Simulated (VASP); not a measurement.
Wanted: the native input for a VASP 6.6.1 run.

| Property | Result |
| --- | --- |
| Task | electric field gradients |
| Functional | PBEsol |
| Potentials or basis | VASP PAW PBE potentials, release 64 (Fe) |
| Cutoff | 520 eV |
| k mesh | 17 × 17 × 10 |
| Occupations | fermi-dirac, width 0.08 eV |
| Spin | no spin polarisation |
| Dipole correction | no |
| Further INCAR settings | ALGO = Normal; EDIFF = 1e-08; NBANDS = 15 |

The structure of Fe lies in POSCAR:

```
Fe
1.0
    2.4341575853      0.0000000000      0.0000000000
   -1.2170787927      2.1080423057      0.0000000000
    0.0000000000      0.0000000000      3.8419344700
Fe
2
Direct
    0.3333333333      0.6666666667      0.2500000000
    0.6666666667      0.3333333333      0.7500000000
```

The input as run:

INCAR

```
SYSTEM = Fe
PREC = Accurate
ENCUT = 520
EDIFF = 1E-8
ISMEAR = -1
SIGMA = 0.08
LREAL = .False.
LASPH = .True.
NELM = 60
ALGO = Normal
ISIF = 2
LWAVE = .False.
LCHARG = .False.
GGA = PS
LEFG = .True.
NBANDS = 15
```

KPOINTS

```
regular mesh
0
Gamma
  17 17 10
  0 0 0
```

Potentials or basis: VASP PAW PBE potentials, release 64 (Fe).

Run with:

```sh
$ cat potpaw_PBE.64/Fe/POTCAR > POTCAR
$ mpirun -np 1 vasp_std > vasp.out
```

It gave:

```
Pressure               : -1.6 GPa
Band gap on the k mesh : zero (band 8 reaches 8.01 eV, above the bottom of band 9 at 6.09 eV)
```

Caveat: without QUAD_EFG the Cq values of the log hold for a quadrupole moment of 1 mb, not for the nuclei; the PAW data sets were made with another functional, which shifts forces and pressure a little; the run has no spin polarisation.

Wall time 47 s on 1 thread of Intel(R) Xeon(R) Platinum 8124M CPU @ 3.00GHz (Skylake/Cascade Lake) (shared host), peak memory 0.17 GiB.
